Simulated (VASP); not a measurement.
# Cs4Zn (Pm-3m) in VASP: a series of runs

Runs on Cs4Zn. Level: PBE. Tasks: single point.

Everything below comes from runs of VASP 6.6.1. Logs are shortened: lines on timing, memory, paths and dates and some standing lists are left out, and cuts for length are marked.

### 1 The cell of the first run

Symmetry: Pm-3m, No. 221, cubic system. The conventional cell has a = 7.621 Å, b = 7.621 Å, c = 7.621 Å, α = 90.00°, β = 90.00°, γ = 90.00°. Cs (site symmetry 4/mmm) has 2 Zn at 3.81 Å within 5.0 Å. Zn (site symmetry m-3m) has 6 Cs at 3.81 Å within 5.0 Å.

### 2 Single point, PBE

Input file INCAR:

```
SYSTEM = Cs4Zn
PREC = Accurate ; ENCUT = 500
EDIFF = 1E-6 ; ISMEAR = 0
SIGMA = 0.1 ; LREAL = .False.
LASPH = .True. ; NELM = 120
ALGO = Normal ; ISIF = 2
LWAVE = .False. ; LCHARG = .True.
GGA = PE ; LVHAR = .True.
ISYM = 0 ; NBANDS = 32
GGA_COMPAT = .False. ; KPAR = 4
```

Input file KPOINTS:

```
regular mesh
0
Gamma
  6 6 6
  0 0 0
```

Input file POSCAR:

```
Cs4Zn
1.0
    7.6212459130      0.0000000000      0.0000000000
    0.0000000000      7.6212459130      0.0000000000
    0.0000000000      0.0000000000      7.6212459130
Cs Zn
4 1
Direct
    0.5000000000      0.0000000000      0.0000000000
    0.0000000000      0.5000000000      0.0000000000
    0.0000000000      0.0000000000      0.5000000000
    0.5000000000      0.5000000000      0.5000000000
    0.0000000000      0.0000000000      0.0000000000
```

Potentials or basis: VASP PAW PBE potentials, release 64 (Cs_sv, Zn).

Started as:

```bash
$ cat potpaw_PBE.64/Cs_sv/POTCAR potpaw_PBE.64/Zn/POTCAR > POTCAR
$ mpirun -np 4 vasp_std > vasp.out
```

OUTCAR:

```text
SYSTEM = Cs4Zn
   PREC = Accurate
   ENCUT = 500
   EDIFF = 1E-6
   ISMEAR = 0
   LREAL = .False.
   LASPH = .True.
   NELM = 120
   ISIF = 2
   GGA = PE
   ISYM = 0

 ion  position               nearest neighbor table
   1  0.500  0.000  0.000-
   2  0.000  0.500  0.000-
   3  0.000  0.000  0.500-
   4  0.500  0.500  0.500-
   5  0.000  0.000  0.000-

IMPORTANT INFORMATION: All symmetrisations will be switched off!
NOSYMM: (Re-)initialisation of all symmetry stuff for point group C_1.

----------------------------------------------------------------------------------------

                                     Primitive cell

  volume of cell :     442.6678

  direct lattice vectors                    reciprocal lattice vectors
     7.621245913  0.000000000  0.000000000     0.131212142  0.000000000  0.000000000
     0.000000000  7.621245913  0.000000000     0.000000000  0.131212142  0.000000000
     0.000000000  0.000000000  7.621245913     0.000000000  0.000000000  0.131212142

  length of vectors
     7.621245913  7.621245913  7.621245913     0.131212142  0.131212142  0.131212142

  position of ions in fractional coordinates (direct lattice)
     0.500000000  0.000000000  0.000000000
     0.000000000  0.500000000  0.000000000
     0.000000000  0.000000000  0.500000000
     0.500000000  0.500000000  0.500000000
     0.000000000  0.000000000  0.000000000

  ion indices of the primitive-cell ions
   primitive index   ion index
                 1           1
                 2           2
                 3           3
                 4           4
                 5           5

----------------------------------------------------------------------------------------

 KPOINTS: regular mesh

Automatic generation of k-mesh.
 Grid dimensions read from file:
 generate k-points for:    6    6    6

 Generating k-lattice:

  Cartesian coordinates                     Fractional coordinates (reciprocal lattice)
     0.021868690  0.000000000  0.000000000     0.166666667  0.000000000  0.000000000
     0.000000000  0.021868690  0.000000000     0.000000000  0.166666667  0.000000000
     0.000000000  0.000000000  0.021868690     0.000000000  0.000000000  0.166666667

  Length of vectors
     0.021868690  0.021868690  0.021868690

  Shift w.r.t. Gamma in fractional coordinates (k-lattice)
     0.000000000  0.000000000  0.000000000

 Subroutine IBZKPT returns following result:
 ===========================================

 Found    112 irreducible k-points:

 Following reciprocal coordinates:
            Coordinates               Weight
  0.000000  0.000000  0.000000      1.000000
  0.166667  0.000000  0.000000      2.000000
  0.000000  0.166667  0.000000      2.000000
  0.000000  0.000000  0.166667      2.000000
  0.333333  0.000000  0.000000      2.000000
  0.000000  0.333333  0.000000      2.000000
[... 16 lines left out ...]
  0.000000 -0.333333  0.166667      2.000000
 -0.166667  0.000000  0.333333      2.000000
 [... further k-points ...]
   k-points           NKPTS =    112   k-points in BZ     NKDIM =    112   number of bands    NBANDS=     32
   number of dos      NEDOS =    301   number of ions     NIONS =      5
   total plane-waves  NPLWV = 175616
   dimension x,y,z NGX =    56 NGY =   56 NGZ =   56
   dimension x,y,z NGXF=   112 NGYF=  112 NGZF=  112
   ions per type =               4   1
   NGX,Y,Z   is equivalent  to a cutoff of  12.22, 12.22, 12.22 a.u.
   NGXF,Y,Z  is equivalent  to a cutoff of  24.43, 24.43, 24.43 a.u.
 SYSTEM =  Cs4Zn
   PREC   = accura    normal or accurate (medium, high low for compatibility)
   ISTART =      0    job   : 0-new  1-cont  2-samecut
   ICHARG =      2    charge: 1-file 2-atom 10-const
   ISPIN  =      1    spin polarized calculation?
   LNONCOLLINEAR =      F non collinear calculations
   LSORBIT =      F    spin-orbit coupling
   LASPH  =      T    aspherical Exc in radial PAW
   ENCUT  =  500.0 eV  36.75 Ry    6.06 a.u.  13.90 13.90 13.90*2*pi/ulx,y,z
   NELM   =    120;   NELMIN=  2; NELMDL= -5     # of ELM steps
   EDIFF  = 0.1E-05   stopping-criterion for ELM
   LREAL  =      F    real-space projection
   EDIFFG = 0.1E-04   stopping-criterion for IOM
   NSW    =      0    number of steps for IOM
   IBRION =     -1    ionic relax: 0-MD 1-quasi-New 2-CG
   NFREE  =      0    steps in history (QN), initial steepest desc. (CG)
   ISIF   =      2    stress and relaxation
   ISYM   =      0    0-nonsym 1-usesym 2-fastsym
   POTIM  = 0.5000    time-step for ionic-motion
   TEBEG  =    0.0;   TEEND  =   0.0 temperature during run
   PSTRESS=    0.0 pullay stress
   NELECT =      48.0000    total number of electrons
   NUPDOWN=      -1.0000    fix difference up-down
   EMIN   =  10.00;   EMAX   =-10.00  energy-range for DOS
   EFERMI =   0.00;   METHOD = LEGACY
   ISMEAR =     0;   SIGMA  =   0.10  broadening in eV -4-tet -1-fermi 0-gaus
   EFERMI_NEDOS =   21; number of points for ismear=-14 and -15
   IALGO  =     38    algorithm
   IMIX   =      4    mixing-type and parameters
     AMIX     =   0.40;   BMIX     =  1.00
     AMIX_MAG =   1.60;   BMIX_MAG =  1.00
  volume/ion in A,a.u.               =      88.53       597.45
  Fermi-wavevector in a.u.,A,eV,Ry     =   0.780661  1.475236  8.291825  0.609432
  Thomas-Fermi vector in A             =   1.884019
   LORBIT       =      0    0 simple, 1 ext, 2 COOP (PROOUT), +10 PAW based schemes
   GGA     = PE    functional components
   LHFCALC =     F    Hartree Fock is set to
   AEXX    =    0.0000 exact exchange contribution
   IVDW    =     0    specifies the selected vdW correction
   LEPSILON=     F    determine dielectric tensor
   LRPA    =     F    only Hartree local field effects (RPA)
 non-spin polarized calculation
 Gauss-broadening in eV      SIGMA  =   0.10
  energy-cutoff  :      500.00
  volume of cell :      442.67
 maximum number of plane-waves:     11296
   NGX = 27   NGY = 27   NGZ = 27

 number of electron      48.0000005 magnetization

 Free energy of the ion-electron system (eV)
  ---------------------------------------------------
  ext. energy  EPLUGINS =         0.00000000
  ---------------------------------------------------
  free energy    TOTEN  =        -4.11415923 eV

  energy without entropy =       -4.09544481  energy(sigma->0) =       -4.10480202

 E-fermi :   0.5909     XC(G=0):  -5.8193

 val. band max:        0.5605670770   @ k =   0.0000   0.3333   0.0000
 cond. band min:       0.6098420382   @ k =   0.5000   0.5000   0.3333
 fundamental gap:      0.0492749611
 Fermi energy:         0.5908520418

 k-point     1 :       0.0000    0.0000    0.0000
  band No.  band energies     occupation
      1     -23.3797      2.00000
      2     -22.8944      2.00000
      3     -22.8866      2.00000
      4     -22.8866      2.00000
      5     -10.1891      2.00000
      6     -10.1891      2.00000
[... 24 lines left out ...]
     31       1.7298      0.00000
     32       3.1707      0.00000

 k-point     2 :       0.1667    0.0000    0.0000
  band No.  band energies     occupation
      1     -23.3797      2.00000
      2     -22.8940      2.00000
      3     -22.8871      2.00000
      4     -22.8867      2.00000
      5     -10.1883      2.00000
      6     -10.1883      2.00000
[... 24 lines left out ...]
     31       1.8184      0.00000
     32       2.9119      0.00000

 k-point     3 :       0.0000    0.1667    0.0000
  band No.  band energies     occupation
      1     -23.3797      2.00000
      2     -22.8940      2.00000
      3     -22.8871      2.00000
      4     -22.8867      2.00000
      5     -10.1883      2.00000
      6     -10.1883      2.00000
[... 24 lines left out ...]
     31       1.8184      0.00000
     32       2.9119      0.00000

 k-point     4 :       0.0000    0.0000    0.1667
  band No.  band energies     occupation
      1     -23.3797      2.00000
      2     -22.8940      2.00000
      3     -22.8871      2.00000
      4     -22.8867      2.00000
      5     -10.1883      2.00000
      6     -10.1883      2.00000
[... 24 lines left out ...]
     31       1.8184      0.00000
     32       2.9119      0.00000

 k-point     5 :       0.3333    0.0000    0.0000
  band No.  band energies     occupation
      1     -23.3797      2.00000
      2     -22.8928      2.00000
      3     -22.8883      2.00000
      4     -22.8866      2.00000
      5     -10.1867      2.00000
      6     -10.1867      2.00000
[... 584 lines left out ...]
     31       1.9962      0.00000
     32       2.4418      0.00000

 k-point    22 :       0.0000    0.1667    0.3333
  band No.  band energies     occupation
      1     -23.3797      2.00000
      2     -22.8924      2.00000
      3     -22.8883      2.00000
      4     -22.8870      2.00000
      5     -10.1881      2.00000
      6     -10.1860      2.00000
[... 24 lines left out ...]
     31       1.9962      0.00000
     32       2.4416      0.00000

 k-point    23 :       0.0000   -0.3333    0.1667
  band No.  band energies     occupation
      1     -23.3797      2.00000
      2     -22.8924      2.00000
      3     -22.8883      2.00000
      4     -22.8870      2.00000
      5     -10.1881      2.00000
      6     -10.1860      2.00000
[... 24 lines left out ...]
     31       1.9962      0.00000
     32       2.4417      0.00000

 k-point    24 :      -0.1667    0.0000    0.3333
  band No.  band energies     occupation
      1     -23.3797      2.00000
      2     -22.8924      2.00000
      3     -22.8883      2.00000
      4     -22.8870      2.00000
      5     -10.1881      2.00000
      6     -10.1860      2.00000
[... 24 lines left out ...]
     31       1.9962      0.00000
     32       2.4416      0.00000

 [... further k-points ...]

------------------------ aborting loop because EDIFF is reached ----------------------------------------

  FORCE on cell =-STRESS in cart. coord.  units (eV):
  Direction    XX          YY          ZZ          XY          YZ          ZX
  --------------------------------------------------------------------------------------
  -------------------------------------------------------------------------------------
  Total        0.2854338      0.2854264      0.2854311     -0.0000013     -0.0000085     -0.0000072
  in kB        1.0330899      1.0330631      1.0330800     -0.0000046     -0.0000306     -0.0000262
  external PRESSURE =       1.0330777 kB  Pullay stress =       0.0000000 kB

 VOLUME and BASIS-vectors are now :
 -----------------------------------------------------------------------------
  energy-cutoff  :      500.00
  volume of cell :      442.67
      direct lattice vectors                 reciprocal lattice vectors
     7.621245913  0.000000000  0.000000000     0.131212142  0.000000000  0.000000000
     0.000000000  7.621245913  0.000000000     0.000000000  0.131212142  0.000000000
     0.000000000  0.000000000  7.621245913     0.000000000  0.000000000  0.131212142

 POSITION                                       TOTAL-FORCE (eV/Angst)
 -----------------------------------------------------------------------------------
      3.81062      0.00000      0.00000        -0.000001     -0.000000      0.000001
      0.00000      3.81062      0.00000         0.000001      0.000003     -0.000004
      0.00000      0.00000      3.81062        -0.000002     -0.000002      0.000001
      3.81062      3.81062      3.81062         0.000002     -0.000001      0.000002
      0.00000      0.00000      0.00000         0.000000      0.000000     -0.000000
 -----------------------------------------------------------------------------------
    total drift:                               -0.000003      0.000001      0.000001

  FREE ENERGIE OF THE ION-ELECTRON SYSTEM (eV)
  ---------------------------------------------------
  free  energy   TOTEN  =        -4.1141592279 eV

  energy  without entropy=       -4.0954448073  energy(sigma->0) =       -4.10480202
```

Run time: 3.9 min. Hardware: 4 MPI ranks of Intel Xeon Platinum 8375C at 2.90GHz (Ice Lake), shared host; peak memory 1.3 GiB.

Results:

```yaml
Free_energy: -4.1142 eV
Pressure: 0.1 GPa
Band_gap_on_the_k_mesh: zero (bands 24 and 25 overlap by 0.81 eV)
```

Levels at points of the mesh, in eV from the Fermi level:
```
           k point  band 21  band 22  band 23  band 24  band 25  band 26  band 27  band 28
(0.00, 0.00, 0.00)    -7.33    -3.96    -1.12     0.36     0.36     0.97     0.97     0.97
(0.50, 0.00, 0.00)    -7.32    -3.73    -0.90    -0.08     0.74     0.74     0.79     0.84
(0.00, 0.50, 0.00)    -7.32    -3.73    -0.90    -0.08     0.74     0.74     0.79     0.84
(0.00, 0.00, 0.50)    -7.32    -3.73    -0.90    -0.08     0.74     0.74     0.79     0.84
(0.50, 0.50, 0.00)    -7.31    -3.51    -0.43    -0.43    -0.09     0.67     0.84     1.06
(0.00, 0.50, 0.50)    -7.31    -3.51    -0.43    -0.43    -0.09     0.67     0.84     1.06
(0.50, 0.00, 0.50)    -7.31    -3.51    -0.43    -0.43    -0.09     0.67     0.84     1.06
(0.50, 0.50, 0.50)    -7.31    -3.28    -0.44    -0.44    -0.44     0.06     0.92     0.92
```

Caveat: spin-orbit coupling is left out, which moves the levels of the heavy elements.

### 3 Single point, PBE

This run uses another cell than the first one, of 92.24 Å³/atom.

Input file INCAR:

```
SYSTEM = Cs4Zn
PREC     = Accurate       ! precision mode
ENCUT    = 500            ! plane-wave cutoff, eV
EDIFF    = 1E-6           ! SCF threshold, eV
ISMEAR   = -1             ! smearing method
SIGMA    = 0.15           ! smearing width, eV
LREAL    = .FALSE.        ! projectors in reciprocal space
LASPH    = .TRUE.         ! aspherical terms in the spheres
NELM     = 120            ! most SCF steps
ALGO     = Normal         ! electronic algorithm
ISIF     = 2              ! what is computed and relaxed
LWAVE    = .FALSE.        ! write WAVECAR
LCHARG   = .TRUE.         ! write CHGCAR
GGA      = PE             ! functional
LELF     = .TRUE.         ! ELF
LVHAR    = .TRUE.       
NBANDS   = 32             ! bands
GGA_COMPAT= .FALSE.
```

Input file KPOINTS:

```
Automatic mesh
0
G
  6 6 6
  0 0 0
```

Edit POSCAR of step 2 so:

```diff
@@ -2,5 +2,5 @@
 1.0
-    7.6212459130      0.0000000000      0.0000000000
-    0.0000000000      7.6212459130      0.0000000000
-    0.0000000000      0.0000000000      7.6212459130
+    7.7262386708      0.0000000000      0.0000000000
+    0.0000000000      7.7262386708      0.0000000000
+    0.0000000000      0.0000000000      7.7262386708
 Cs Zn
```

Potentials or basis: VASP PAW PBE potentials, release 64 (Cs_sv, Zn).

Started as:

```bash
$ cat potpaw_PBE.64/Cs_sv/POTCAR potpaw_PBE.64/Zn/POTCAR > POTCAR
$ mpirun -np 1 vasp_std > vasp.out
```

Wall time 4.1 min (1 thread of Intel Xeon 8481C, shared host); peak memory 0.55 GiB.

The run converged. Its results:

```yaml
Free_energy: -4.2874 eV
Pressure: 0.0 GPa
Band_gap_on_the_k_mesh: zero (bands 24 and 25 overlap by 0.82 eV)
```

Levels at points of the mesh, in eV from the Fermi level:
| k point | band 21 | band 22 | band 23 | band 24 | band 25 | band 26 | band 27 | band 28 |
| --- | --- | --- | --- | --- | --- | --- | --- | --- |
| (0.00, 0.00, 0.00) | -7.31 | -3.91 | -1.08 | 0.40 | 0.40 | 0.93 | 0.93 | 0.93 |
| (0.50, 0.00, 0.00) | -7.31 | -3.71 | -0.88 | -0.07 | 0.72 | 0.72 | 0.79 | 0.87 |
| (0.50, 0.50, 0.00) | -7.30 | -3.51 | -0.42 | -0.42 | -0.09 | 0.66 | 0.84 | 1.07 |
| (0.50, 0.50, 0.50) | -7.30 | -3.30 | -0.41 | -0.41 | -0.41 | 0.08 | 0.89 | 0.89 |

Caveat: spin-orbit coupling is left out, which moves the levels of the heavy elements.

The gap in the log of VASP goes by the Fermi energy; the results here count the filled bands.